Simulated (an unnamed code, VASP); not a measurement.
# BaF2 in VASP and in the unnamed code

```
Ba F
1.0
     0.00000    3.12291    3.12291
     3.12291    0.00000    3.12291
     3.12291    3.12291    0.00000
Ba F
1 2
Direct
  0.00000 0.00000 0.00000
  0.75000 0.75000 0.75000
  0.25000 0.25000 0.25000
```

Alike in both runs: functional PBE; k mesh 6 × 6 × 6; occupations gaussian, width 0.02 eV; no spin polarisation.

The unnamed code relaxed the structure, and its values are those at the end. VASP's run is a single point on that final structure, the one shown.

```csv
,VASP,unnamed code
version,VASP 6.6.1,unnamed code
potentials or method,"VASP PAW PBE potentials, release 64 (Ba_sv, F), cutoff 600 eV","scalar-relativistic, plane waves, PAW"
valence electrons in the cell,24,24
```

|  | VASP | unnamed code | unnamed code less VASP |
| --- | --- | --- | --- |
| gap on the k mesh at the Fermi level (eV) | 6.68 | 6.75 | +0.071 |
| least direct gap on the mesh (eV) | 6.73 | 6.82 | +0.081 |
| pressure (GPa) | 0.9 | 0.0 | -0.90 |

The functional is the same, so the differences come from potentials, cutoffs and numerics.

Neither program's run includes spin-orbit coupling.

Time and hardware:

- unnamed code: 1.1 s of wall time on 2 threads of an AMD EPYC 9R45 (Zen 5), started by `dft run input.yaml --threads 2 --pin off --max-ram 5120MiB --backend cpu --events-out ev --progress --plain --runs-dir out`.

Each time is that of a single run on a shared host, so it is rough. The unnamed code's time covers its whole relaxation, of 4 steps. The unnamed code was a development build.
